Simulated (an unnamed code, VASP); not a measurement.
# SrCl2: VASP beside the unnamed code

The input POSCAR:

```
SrCl2
1.0
    0.0000000000      3.4977180853      3.5326952661
    3.4977180853      0.0000000000      3.5326952661
    3.4977180853      3.4977180853      0.0000000000
Sr Cl
1 2
Direct
    0.0000000000      0.0000000000      0.0000000000
    0.2500000000      0.2500000000      0.2500000000
    0.7500000000      0.7500000000      0.7500000000
```

Contents of INCAR.step1:

```
SYSTEM = SrCl2
PREC = Accurate ; ENCUT = 520
EDIFF = 1E-5 ; ISMEAR = 0
SIGMA = 0.01 ; LREAL = .FALSE.
LASPH = .TRUE. ; NELM = 100
ALGO = Normal ; ISIF = 2
LWAVE = .TRUE. ; LCHARG = .FALSE.
NBANDS = 19 ; GGA = PE
```

The input INCAR.step2:

```
SYSTEM = SrCl2
PREC = Accurate ; ENCUT = 520
EDIFF = 1E-6 ; ISMEAR = 0
SIGMA = 0.01 ; LREAL = .FALSE.
LASPH = .TRUE. ; NELM = 100
ALGO = Normal ; ISIF = 2
LWAVE = .FALSE. ; LCHARG = .FALSE.
GGA = PE ; LHFCALC = .TRUE.
HFSCREEN = 0.2079 ; PRECFOCK = Normal
NBANDS = 19 ; ISTART = 1
```

Contents of KPOINTS:

```
regular mesh
0
G
  4 4 4
  0 0 0
```

Input for the unnamed code:

```yaml
crystal:
  lattice:
    - [0.0, 3.4977180853, 3.5326952661]
    - [3.4977180853, 0.0, 3.5326952661]
    - [3.4977180853, 3.4977180853, 0.0]
  atoms:
    - { symbol: Sr, position: [0.0, 0.0, 0.0] }
    - { symbol: Cl, position: [0.25, 0.25, 0.25] }
    - { symbol: Cl, position: [0.75, 0.75, 0.75] }
kpoints:
  mp_grid: { grid: [4, 4, 4] }
  band_path:
    path:
      - [0.0, 0.0, 0.0]
      - [0.5, 0.0, 0.5]
      - [0.625, 0.25, 0.625]
      - [0.375, 0.375, 0.75]
      - [0.5, 0.5, 0.5]
      - [0.5, 0.25, 0.75]
      - [0.0, 0.5, 0.5]
    npoints: 1
hamiltonian:
  xc: hse06
scf:
  occupations: { method: fixed }
  n_extra_bands: 4
output:
  forces: true
  stress: true
  eigenvalues: true
  write_density: true
  write_potential: true
  elf: true
  volumetric_format: npy
```

Change from the starting cell: uniaxial_z strain +1.0%.

Alike in both runs: task single point; functional HSE06; k mesh 4 × 4 × 4; no spin polarisation.

|  | VASP | unnamed code |
| --- | --- | --- |
| version | VASP 6.6.1 | unnamed code |
| potentials or method | VASP PAW PBE potentials, release 64 (Sr_sv, Cl) | plane waves, PAW |
| plane-wave cutoff (eV) | 520 | 420 |
| occupations | gaussian, width 0.01 eV | fixed |
| valence electrons in the cell | 24 | 24 |

The unnamed code gave:

```
gap on the k mesh at the Fermi level (eV)                     : 6.53
pressure (GPa)                                                : -0.2
traceless stress, the component that is largest in VASP (GPa) : -0.34
```

Task: Estimate VASP's values.

Result: gap on the k mesh at the Fermi level (eV): 6.52; pressure (GPa): -0.1; traceless stress, the component that is largest in VASP (GPa): -0.34.

The unnamed code's warnings: stress exchange threshold loose, stress scf threshold loose.

Run times:

|  | VASP | unnamed code |
| --- | --- | --- |
| wall time | not given | 17 s |
| run on | 1 core | 4 threads |
| processor | Intel Xeon Platinum 8259CL (Skylake/Cascade Lake) | Arm Neoverse V2 |
| launch command | `mpirun -np 1 vasp_std > vasp.out` | `dft run input.yaml --threads 4 --pin off --max-ram 4608MiB --backend cpu --events-out ev --progress --plain --runs-dir out` |

Each time is that of a single run on a host shared with other jobs, which can slow it. A time includes anything else that the run computed. The unnamed code was a development build. These times show the scale of the cost.
